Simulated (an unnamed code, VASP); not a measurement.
## One calculation of GaSb, two programs

File INCAR:

```
  PREC = Accurate
  ENCUT = 520
  EDIFF = 1E-6
  ISMEAR = -1
  SIGMA = 0.1
  LREAL = F
  LASPH = T
  NELM = 80
  ALGO = Normal
  ISIF = 2
  LWAVE = F
  LCHARG = F
  GGA = PE
  NBANDS = 16
```

File KPOINTS:

```
regular mesh
0
Gamma
  4 4 4
```

The input POSCAR:

```
GaSb
1.0
    0.0000000000      3.1100000000      3.1100000000
    3.1100000000      0.0000000000      3.1100000000
    3.1100000000      3.1100000000      0.0000000000
Ga Sb
1 1
Direct
    0.0055692952      0.0055692952      0.0055692952
    0.2500000000      0.2500000000      0.2500000000
```

Input for the unnamed code:

```yaml
crystal:
  lattice:
    - [0.0, 3.11, 3.11]
    - [3.11, 0.0, 3.11]
    - [3.11, 3.11, 0.0]
  atoms:
    - { symbol: Ga, position: [0.0055692952, 0.0055692952, 0.0055692952] }
    - { symbol: Sb, position: [0.25, 0.25, 0.25] }
kpoints:
  mp_grid: { grid: [4, 4, 4] }
hamiltonian:
  xc: pbe
  pseudopotentials:
    kind: paw
    paw:
      Ga: "pseudopotentials/pbe/paw/dft_paw_generated_hard_1/Ga.paw"
      Sb: "pseudopotentials/pbe/paw/dft_paw_generated_hard_1/Sb.paw"
scf:
  occupations: { method: fermi_dirac, width: 0.1 }
  convergence: { dr2_threshold: "1e-10 eV" }
output:
  forces: true
  stress: true
  eigenvalues: true
```

Alike in both runs: task single point; functional PBE; k mesh 4 × 4 × 4; occupations fermi-dirac, width 0.1 eV; no spin polarisation.

|  | VASP | unnamed code |
| --- | --- | --- |
| version | VASP 6.6.1 | unnamed-code development build |
| potentials or method | VASP PAW PBE potentials, release 64 (Ga_d, Sb) | plane waves, PAW datasets (generated hard set |
| plane-wave cutoff (eV) | 520 | 700 |
| valence electrons in the cell | 18 | 44 |

VASP gave:

| Property | Result |
| --- | --- |
| rms of the force components (eV/Å) | 0.247 |

Problem. What did the unnamed code give for the same quantities?

Solution. rms of the force components (eV/Å): 0.245.

Atom by atom the forces differ by 0.002 eV/Å (rms over components). VASP's potentials hold 18 valence electrons a cell and the unnamed code's 44, so a difference there can come from the potentials and not from the codes. The unnamed code's warnings: cutoff auto derived.

The k mesh is coarse, so the values compare programs but aren't converged. Spin-orbit coupling is off throughout.

Wall times: unnamed code, 5.2 s on one thread (processor not recorded). Each time covers all that its run computed. The hosts were shared with other jobs.
